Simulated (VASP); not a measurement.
# K16Li (a cell with a defect) in VASP: further runs

K16Li (a cell with a defect) is run at these levels: LDA; tasks: single point.

Everything below comes from runs of VASP 6.6.1. Logs are shortened: lines on timing, memory, paths and dates and some standing lists are left out, and cuts for length are marked.

## (1) The cell of the first run

The cell holds a defect, 17 atoms: a = 8.952 Å, b = 8.952 Å, c = 8.952 Å, α = 90.00°, β = 90.00°, γ = 90.00°.

## (2) Single point, LDA

File INCAR:

```
SYSTEM = K16Li
  ALGO = Normal
  EDIFF = 1E-7
  ENCUT = 520
  ISIF = 2
  ISMEAR = -1
  LASPH = .TRUE.
  LCHARG = .FALSE.
  LREAL = Auto
  LWAVE = .FALSE.
  NBANDS = 88
  NELM = 60
  PREC = Accurate
  SIGMA = 0.15
```

File KPOINTS:

```
k-points
0
G
  1 1 1
  0 0 0
```

File POSCAR:

```
K16Li
1.0
    8.9520000000      0.0000000000      0.0000000000
    0.0000000000      8.9520000000      0.0000000000
    0.0000000000      0.0000000000      8.9520000000
K Li
16 1
Direct
   -0.2054177837      0.0995196604      0.1475536193
    0.4688672922     -0.0011729223     -0.0716487936
    0.0260500447      0.4570375335      0.0609025916
   -0.0099307417     -0.0721626452      0.5284405719
    0.2845732797      0.2937667560      0.2542672029
    0.3797028597      0.5390303843     -0.0984807864
    0.4503686327     -0.2494749777      0.4712913315
    0.6596067918      0.4087578195      0.1739946381
    0.1356233244      0.5074843610      0.6038427167
    0.1627122431      0.8334562109      0.2095397676
    0.2848525469      0.2589142091      0.6531054513
    0.7327301162      0.4415437891      0.4856009830
    0.7605898123      0.7438672922      0.1971961573
    0.8553731010      0.1485366399      0.7921246649
    0.1499553172      0.8909182306      0.8106009830
    0.7413985702      0.5828976765      0.8244191242
    0.5744079535      0.0703976765      0.4833221626
```

Potentials or basis: VASP PAW LDA potentials, release 64 (K_sv, Li_sv).

Launch:

```console
cat potpaw_LDA.64/K_sv/POTCAR potpaw_LDA.64/Li_sv/POTCAR > POTCAR
mpirun -np 1 vasp_gam > vasp.out
```

OUTCAR:

```text
SYSTEM = K16Li
   EDIFF = 1E-7
   ENCUT = 520
   ISIF = 2
   ISMEAR = -1
   LASPH = .TRUE.
   LREAL = Auto
   NELM = 60
   PREC = Accurate

 ion  position               nearest neighbor table
   1  0.795  0.100  0.148-   8 3.03  13 3.23  14 3.26   2 3.63
   2  0.469  0.999  0.928-  15 3.19   1 3.63  11 3.77
   3  0.026  0.457  0.061-   5 3.24   8 3.46  16 3.50   6 3.55  13 3.71
   4  0.990  0.928  0.528-  15 2.92  14 3.31  10 3.35
   5  0.285  0.294  0.254-   3 3.24  11 3.58   8 3.58
   6  0.380  0.539  0.902-  16 3.33  11 3.46   9 3.46   3 3.55   8 3.69
   7  0.450  0.751  0.471-  17 3.07  10 3.56  13 3.71  12 3.75   9 3.75
   8  0.660  0.409  0.174-  12 2.88   1 3.03  13 3.14   3 3.46  16 3.57   5 3.58   6 3.69
   9  0.136  0.507  0.604-  11 2.63   6 3.46   7 3.75  12 3.80
  10  0.163  0.833  0.210-   4 3.35   7 3.56  15 3.61  13 3.69
  11  0.285  0.259  0.653-   9 2.63   6 3.46   5 3.58   2 3.77  15 3.78
  12  0.733  0.442  0.486-   8 2.88  16 3.29  13 3.75   7 3.75   9 3.80
  13  0.761  0.744  0.197-   8 3.14   1 3.23  16 3.64  10 3.69   3 3.71   7 3.71  12 3.75
  14  0.855  0.149  0.792-   1 3.26   4 3.31  15 3.51
  15  0.150  0.891  0.811-   4 2.92   2 3.19  14 3.51  10 3.61  11 3.78
  16  0.741  0.583  0.824-  12 3.29   6 3.33   3 3.50   8 3.57  13 3.64
  17  0.574  0.070  0.483-   7 3.07

  LATTYP: Found a simple cubic cell.
 ALAT       =     8.9520000000

  Lattice vectors:

 A1 = (   8.9520000000,   0.0000000000,   0.0000000000)
 A2 = (   0.0000000000,   8.9520000000,   0.0000000000)
 A3 = (   0.0000000000,   0.0000000000,   8.9520000000)

Analysis of symmetry for initial positions (statically):
=====================================================================
 Subroutine PRICEL returns:
 Original cell was already a primitive cell.

 Routine SETGRP: Setting up the symmetry group for a
 simple cubic supercell.

 Subroutine GETGRP returns: Found  1 space group operations
 (whereof  1 operations were pure point group operations)
 out of a pool of 48 trial point group operations.

The static configuration has the point symmetry C_1 .

Analysis of symmetry for dynamics (positions and initial velocities):
=====================================================================
 Subroutine PRICEL returns:
 Original cell was already a primitive cell.

 Routine SETGRP: Setting up the symmetry group for a
 simple cubic supercell.

 Subroutine GETGRP returns: Found  1 space group operations
 (whereof  1 operations were pure point group operations)
 out of a pool of 48 trial point group operations.

The dynamic configuration has the point symmetry C_1 .

 Subroutine INISYM returns: Found  1 space group operations
 (whereof  1 operations are pure point group operations),
 and found     1 'primitive' translations

----------------------------------------------------------------------------------------

                                     Primitive cell

  volume of cell :     717.3981

  direct lattice vectors                    reciprocal lattice vectors
     8.952000000  0.000000000  0.000000000     0.111706881  0.000000000  0.000000000
     0.000000000  8.952000000  0.000000000     0.000000000  0.111706881  0.000000000
     0.000000000  0.000000000  8.952000000     0.000000000  0.000000000  0.111706881

  length of vectors
     8.952000000  8.952000000  8.952000000     0.111706881  0.111706881  0.111706881

  position of ions in fractional coordinates (direct lattice)
     0.794582216  0.099519660  0.147553619
     0.468867292  0.998827078  0.928351206
     0.026050045  0.457037533  0.060902592
     0.990069258  0.927837355  0.528440572
     0.284573280  0.293766756  0.254267203
     0.379702860  0.539030384  0.901519214
[... 9 lines left out ...]
     0.741398570  0.582897676  0.824419124
     0.574407953  0.070397677  0.483322163

  ion indices of the primitive-cell ions
   primitive index   ion index
                 1           1
                 2           2
                 3           3
                 4           4
                 5           5
                 6           6
[... 9 lines left out ...]
                16          16
                17          17

----------------------------------------------------------------------------------------

 KPOINTS: k-points

Automatic generation of k-mesh.
 Grid dimensions read from file:
 generate k-points for:    1    1    1

 Generating k-lattice:

  Cartesian coordinates                     Fractional coordinates (reciprocal lattice)
     0.111706881  0.000000000  0.000000000     1.000000000  0.000000000  0.000000000
     0.000000000  0.111706881  0.000000000     0.000000000  1.000000000  0.000000000
     0.000000000  0.000000000  0.111706881     0.000000000  0.000000000  1.000000000

  Length of vectors
     0.111706881  0.111706881  0.111706881

  Shift w.r.t. Gamma in fractional coordinates (k-lattice)
     0.000000000  0.000000000  0.000000000

 Subroutine IBZKPT returns following result:
 ===========================================

 Found      1 irreducible k-points:

 Following reciprocal coordinates:
            Coordinates               Weight
  0.000000  0.000000  0.000000      1.000000
   k-points           NKPTS =      1   k-points in BZ     NKDIM =      1   number of bands    NBANDS=     88
   number of dos      NEDOS =    301   number of ions     NIONS =     17
   total plane-waves  NPLWV = 343000
   dimension x,y,z NGX =    70 NGY =   70 NGZ =   70
   dimension x,y,z NGXF=   140 NGYF=  140 NGZF=  140
   ions per type =              16   1
   NGX,Y,Z   is equivalent  to a cutoff of  13.00, 13.00, 13.00 a.u.
   NGXF,Y,Z  is equivalent  to a cutoff of  26.00, 26.00, 26.00 a.u.
 SYSTEM =  K16Li
   PREC   = accura    normal or accurate (medium, high low for compatibility)
   ISTART =      0    job   : 0-new  1-cont  2-samecut
   ICHARG =      2    charge: 1-file 2-atom 10-const
   ISPIN  =      1    spin polarized calculation?
   LNONCOLLINEAR =      F non collinear calculations
   LSORBIT =      F    spin-orbit coupling
   LASPH  =      T    aspherical Exc in radial PAW
   ENCUT  =  520.0 eV  38.22 Ry    6.18 a.u.  16.64 16.64 16.64*2*pi/ulx,y,z
   NELM   =     60;   NELMIN=  2; NELMDL= -5     # of ELM steps
   EDIFF  = 0.1E-06   stopping-criterion for ELM
   LREAL  =      T    real-space projection
   EDIFFG = 0.1E-05   stopping-criterion for IOM
   NSW    =      0    number of steps for IOM
   IBRION =     -1    ionic relax: 0-MD 1-quasi-New 2-CG
   NFREE  =      0    steps in history (QN), initial steepest desc. (CG)
   ISIF   =      2    stress and relaxation
   ISYM   =      2    0-nonsym 1-usesym 2-fastsym
   POTIM  = 0.5000    time-step for ionic-motion
   TEBEG  =    0.0;   TEEND  =   0.0 temperature during run
   PSTRESS=    0.0 pullay stress
   NELECT =     147.0000    total number of electrons
   NUPDOWN=      -1.0000    fix difference up-down
   EMIN   =  10.00;   EMAX   =-10.00  energy-range for DOS
   EFERMI =   0.00;   METHOD = LEGACY
   ISMEAR =    -1;   SIGMA  =   0.15  broadening in eV -4-tet -1-fermi 0-gaus
   EFERMI_NEDOS =   21; number of points for ismear=-14 and -15
   IALGO  =     38    algorithm
   IMIX   =      4    mixing-type and parameters
     AMIX     =   0.40;   BMIX     =  1.00
     AMIX_MAG =   1.60;   BMIX_MAG =  1.00
  volume/ion in A,a.u.               =      42.20       284.78
  Fermi-wavevector in a.u.,A,eV,Ry     =   0.965148  1.823865 12.673969  0.931510
  Thomas-Fermi vector in A             =   2.094840
   LORBIT       =      0    0 simple, 1 ext, 2 COOP (PROOUT), +10 PAW based schemes
   GGA     = CA    functional components
   LHFCALC =     F    Hartree Fock is set to
   AEXX    =    0.0000 exact exchange contribution
   IVDW    =     0    specifies the selected vdW correction
   LEPSILON=     F    determine dielectric tensor
   LRPA    =     F    only Hartree local field effects (RPA)
 non-spin polarized calculation
  energy-cutoff  :      520.00
  volume of cell :      717.40
 maximum number of plane-waves:      9691
 NGX is ok and might be reduce to    70

 number of electron     147.0000002 magnetization

 Free energy of the ion-electron system (eV)
  ---------------------------------------------------
  ext. energy  EPLUGINS =         0.00000000
  ---------------------------------------------------
  free energy    TOTEN  =       -12.81335815 eV

  energy without entropy =      -11.67705871  energy(sigma->0) =      -12.24520843

 E-fermi :   1.3491     XC(G=0):  -7.3688

 val. band max:        0.4344329225   @ k =   0.0000   0.0000   0.0000
 cond. band min:       1.3866978278   @ k =   0.0000   0.0000   0.0000
 fundamental gap:      0.9522649053
 Fermi energy:         1.3491083112

 k-point     1 :       0.0000    0.0000    0.0000
  band No.  band energies     occupation
      1     -45.3394      2.00000
      2     -31.3275      2.00000
      3     -31.2644      2.00000
      4     -31.1112      2.00000
      5     -30.9311      2.00000
      6     -30.9063      2.00000
[... 77 lines left out ...]
     84       2.2720      0.00425
     85       2.3607      0.00235
 [bands above 85 left out]

------------------------ aborting loop because EDIFF is reached ----------------------------------------

  FORCE on cell =-STRESS in cart. coord.  units (eV):
  Direction    XX          YY          ZZ          XY          YZ          ZX
  --------------------------------------------------------------------------------------
  -------------------------------------------------------------------------------------
  Total       16.8292665     17.8741363     19.2002684     -1.7265376     -0.3155719      1.8066964
  in kB       37.5850861     39.9186115     42.8802849     -3.8559057     -0.7047721      4.0349257
  external PRESSURE =      40.1279942 kB  Pullay stress =       0.0000000 kB

 VOLUME and BASIS-vectors are now :
 -----------------------------------------------------------------------------
  energy-cutoff  :      520.00
  volume of cell :      717.40
      direct lattice vectors                 reciprocal lattice vectors
     8.952000000  0.000000000  0.000000000     0.111706881  0.000000000  0.000000000
     0.000000000  8.952000000  0.000000000     0.000000000  0.111706881  0.000000000
     0.000000000  0.000000000  8.952000000     0.000000000  0.000000000  0.111706881

 POSITION                                       TOTAL-FORCE (eV/Angst)
 -----------------------------------------------------------------------------------
      7.11310      0.89090      1.32090         0.343312     -0.208819      0.400696
      4.19730      8.94150      8.31060         0.340808      0.087519      0.096800
      0.23320      4.09140      0.54520         0.306011     -0.043190     -0.043987
      8.86310      8.30600      4.73060        -0.565384      0.052162     -0.649957
      2.54750      2.62980      2.27620         0.067898     -0.418743      0.050226
      3.39910      4.82540      8.07040         0.180812      0.162329      0.247341
[... 9 lines left out ...]
      6.63700      5.21810      7.38020         0.161047      0.553283     -0.340152
      5.14210      0.63020      4.32670         0.133886      0.246817     -0.049446
 -----------------------------------------------------------------------------------
    total drift:                                0.003174      0.005859      0.004793

  FREE ENERGIE OF THE ION-ELECTRON SYSTEM (eV)
  ---------------------------------------------------
  free  energy   TOTEN  =       -12.8133581513 eV

  energy  without entropy=      -11.6770587064  energy(sigma->0) =      -12.24520843
```

Wall time 85 s (1 thread of Intel Xeon 8481C, shared host); peak memory 0.48 GiB.

Results:

| Property | Result |
| --- | --- |
| Free energy | -12.8134 eV |
| Largest force | 1.562 eV/Å |
| Band gap on the k mesh | zero (an odd number of electrons rules out a gap without spin polarisation) |

Forces on the atoms (eV/Å):
```
K    0.343 -0.209  0.401
K    0.341  0.088  0.097
K    0.306 -0.043 -0.044
K   -0.565  0.052 -0.650
K    0.068 -0.419  0.050
K    0.181  0.162  0.247
K   -0.049 -0.042  0.099
K   -0.729 -0.268 -0.350
K   -0.989  1.058 -0.586
K    0.327  0.011 -0.126
K    0.825 -1.242  0.194
K    0.159 -0.333  0.601
K   -0.143  0.446  0.111
K   -0.360  0.249 -0.194
K   -0.010 -0.310  0.540
K    0.161  0.553 -0.340
Li   0.134  0.247 -0.049
```

Levels at points of the mesh, in eV from the Fermi level:
| k point | band 69 | band 70 | band 71 | band 72 | band 73 | band 74 | band 75 | band 76 |
| --- | --- | --- | --- | --- | --- | --- | --- | --- |
| (0.00, 0.00, 0.00) | -1.05 | -1.01 | -0.95 | -0.91 | 0.04 | 0.14 | 0.19 | 0.23 |

Caveat: the k points lie up to 0.70 Å⁻¹ apart, too coarse for converged energies and pressures of a metal; the cutoff is under 1.25 times the usual one of these potentials, so pressure, stress and relaxed cells hold a basis-set (Pulay) error; the atoms stand as in a frame of molecular dynamics.

## (3) Single point, LDA

File INCAR:

```
SYSTEM = K16Li
ALGO = Normal
EDIFF = 1E-7
ENCUT = 520
ISIF = 2
ISMEAR = -1
LASPH = .TRUE.
LCHARG = .FALSE.
LREAL = Auto
LWAVE = .FALSE.
NBANDS = 88
NELM = 100
PREC = Accurate
SIGMA = 0.15
```

KPOINTS is that of step 2.

File POSCAR:

```
K16Li
1.0
    8.9520000000      0.0000000000      0.0000000000
    0.0000000000      8.9520000000      0.0000000000
    0.0000000000      0.0000000000      8.9520000000
K Li
16 1
Direct
   -0.0126787310      0.0230786416      0.0731233244
    0.5113270777      0.0286639857     -0.0479781055
    0.0338471850      0.4564343164      0.0190236819
   -0.0636282395      0.0132037534      0.4151921358
    0.1087354781      0.3032618409      0.3105898123
    0.4068141197      0.4699396783     -0.0977323503
    0.4986595174     -0.1819593387      0.5220397676
    0.6532953530      0.2990169794      0.1598413762
    0.0519548704      0.4974977659      0.6079758713
    0.2622542449      0.8336126005      0.2670576408
    0.3365840036      0.2175714924      0.6913873995
    0.6670464701      0.4880026810      0.5114834674
    0.7515750670      0.7103328865      0.2178395889
    0.8179512958      0.1910522788      0.7044124218
    0.1500446828      0.8963025022      0.8314566577
    0.7958556747      0.7207104558      0.8110031278
    0.3969615728      0.1574843610      0.3656724754
```

Potentials or basis: VASP PAW LDA potentials, release 64 (K_sv, Li_sv).

Launch:

```console
cat potpaw_LDA.64/K_sv/POTCAR potpaw_LDA.64/Li_sv/POTCAR > POTCAR
mpirun -np 1 vasp_gam > vasp.out
```

Run time: 71 s. Hardware: 1 thread of Intel Xeon 8481C, shared host; peak memory 0.49 GiB.

It converged, with:

- Free energy: -13.2472 eV
- Largest force: 1.054 eV/Å
- Band gap on the k mesh: zero (an odd number of electrons rules out a gap without spin polarisation)

Forces on the atoms (eV/Å):
```
K   -0.439  0.390 -0.223
K    0.161 -0.518  0.340
K   -0.110  0.218 -0.243
K   -0.258 -0.518  0.695
K    0.391  0.491  0.032
K    0.263  0.787  0.393
K   -0.020  0.310  0.461
K    0.115  0.036  0.143
K    0.401  0.538 -0.198
K   -0.048 -0.644 -0.262
K   -0.241 -0.169 -0.336
K   -0.464 -0.462 -0.008
K   -0.031  0.105 -0.198
K   -0.264 -0.067  0.354
K    0.481 -0.528 -0.774
K   -0.332  0.152  0.026
Li   0.394 -0.124 -0.203
```

Levels at points of the mesh, in eV from the Fermi level:
| k point | band 68 | band 69 | band 70 | band 71 | band 72 | band 73 | band 74 | band 75 | band 76 | band 77 |
| --- | --- | --- | --- | --- | --- | --- | --- | --- | --- | --- |
| (0.00, 0.00, 0.00) | -1.06 | -1.03 | -1.01 | -0.93 | -0.85 | 0.07 | 0.09 | 0.17 | 0.19 | 0.25 |

Caveat: the k points lie up to 0.70 Å⁻¹ apart, too coarse for converged energies and pressures of a metal; the cutoff is under 1.25 times the usual one of these potentials, so pressure, stress and relaxed cells hold a basis-set (Pulay) error.

The gap in the log of VASP goes by the Fermi energy; the results here count the filled bands.